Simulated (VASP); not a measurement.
KPrBr4: single point with PBE

The system is KPrBr4.

```
CELL_PARAMETERS angstrom
5.03393 0.00000 0.00000
0.00000 5.03393 0.00000
0.00000 0.00000 7.50621
ATOMIC_POSITIONS crystal
K 0.50000 0.50000 0.50000
Pr 0.00000 0.00000 0.00000
Br 0.50000 0.00000 0.76927
Br 0.00000 0.50000 0.23073
Br 0.50000 0.00000 0.23073
Br 0.00000 0.50000 0.76927
```

```yaml
Program: VASP 6.6.1
Task: single point
Functional: PBE
Potentials_or_basis: VASP PAW PBE potentials, release 64 (K_sv, Pr_3, Br), 4f in core
Cutoff: 500 eV
k_mesh: 6 × 6 × 4
Occupations: gaussian, width 0.02 eV
Spin: no spin polarisation
```

```json
{
 "Pressure": "2.6 GPa",
 "Largest force": "0.024 eV/Å",
 "Band gap on the k mesh": "2.64 eV (least direct gap 2.99 eV)"
}
```

Forces in eV/Å, atoms in the order of the input:
```
K    0.000  0.000  0.000
Pr   0.000  0.000  0.000
Br   0.000  0.000  0.024
Br   0.000  0.000 -0.024
Br   0.000  0.000 -0.024
Br   0.000  0.000  0.024
```

Stress tensor (GPa, compression positive):
```
2.64 0.00 0.00
0.00 2.64 0.00
0.00 0.00 2.56
```

Levels at points of the mesh, in eV from the valence-band top:
| k point | band 21 | band 22 | band 23 | band 24 | band 25 | band 26 | band 27 | band 28 |
| --- | --- | --- | --- | --- | --- | --- | --- | --- |
| (0.00, 0.00, 0.00) | -0.75 | -0.71 | -0.71 | -0.50 | 2.64 | 2.88 | 4.26 | 4.82 |
| (0.50, 0.00, 0.00) | -1.56 | -1.56 | -1.03 | -0.82 | 2.80 | 3.49 | 4.29 | 4.42 |
| (0.50, 0.50, 0.00) | -1.15 | -0.58 | -0.30 | 0.00 | 2.99 | 3.10 | 3.94 | 3.94 |
| (0.00, 0.00, 0.50) | -0.72 | -0.72 | -0.68 | -0.68 | 2.78 | 2.89 | 5.12 | 5.12 |
| (0.50, 0.00, 0.50) | -1.78 | -1.73 | -1.44 | -1.34 | 2.88 | 3.45 | 4.11 | 5.03 |
| (0.50, 0.50, 0.50) | -1.47 | -0.63 | -0.20 | -0.11 | 3.11 | 3.38 | 3.82 | 3.82 |

It took 2.7 min on 1 thread of Intel(R) Xeon(R) Platinum 8259CL CPU @ 2.50GHz (Skylake/Cascade Lake), on a shared host, peak memory 0.39 GiB.

Caveat: spin-orbit coupling is left out, which moves the levels of the heavy elements; the 4f electrons are frozen in the core, so they carry no moment and show no levels. A k mesh can miss the band edges.
